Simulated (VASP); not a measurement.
Be3Pd, 4 atoms in the cell. It takes space group I4/mmm (No. 139, tetragonal). Conventional cell: a = 3.375 Å, b = 3.375 Å, c = 7.322 Å, α = 90.00°, β = 90.00°, γ = 90.00°. Within 3.2 Å of Be (site symmetry -4m2) lie 8 Be at 2.39 to 2.49 Å and 4 Pd at 2.49 Å. Be (site symmetry 4/mmm) has 4 Pd at 2.39 Å and 8 Be at 2.49 Å within 3.2 Å. Within 3.2 Å of Pd (site symmetry 4/mmm) lie 12 Be at 2.39 to 2.49 Å. 

* Program: VASP 6.6.1
* Task: single point
* Functional: r2SCAN
* Potentials or basis: VASP PAW PBE potentials, release 64 (Be, Pd)
* Cutoff: 520 eV
* k mesh: 10 × 10 × 10
* Occupations: methfessel-paxton, width 0.1 eV
* Spin: no spin polarisation
* Dipole correction: no
* Further INCAR settings: ALGO = Normal; EDIFF = 1e-06; NBANDS = 16

Potentials or basis: VASP PAW PBE potentials, release 64 (Be, Pd).

The run is started by

```bash
$ cat potpaw_PBE.64/Be/POTCAR potpaw_PBE.64/Pd/POTCAR > POTCAR
$ cp INCAR.step1 INCAR
$ mpirun -np 1 vasp_std > vasp.out
$ cp INCAR.step2 INCAR
$ mpirun -np 1 vasp_std > vasp.out
```

Hardware: 1 thread of Intel(R) Xeon(R) 6975P-C (Granite Rapids), with other jobs on the host.

Problem. How long does it take, and how much memory?

Solution. Wall time 2.6 min on 1 thread of Intel(R) Xeon(R) 6975P-C (Granite Rapids), with other jobs on the host, peak memory 0.25 GiB. Counts: k points 102.
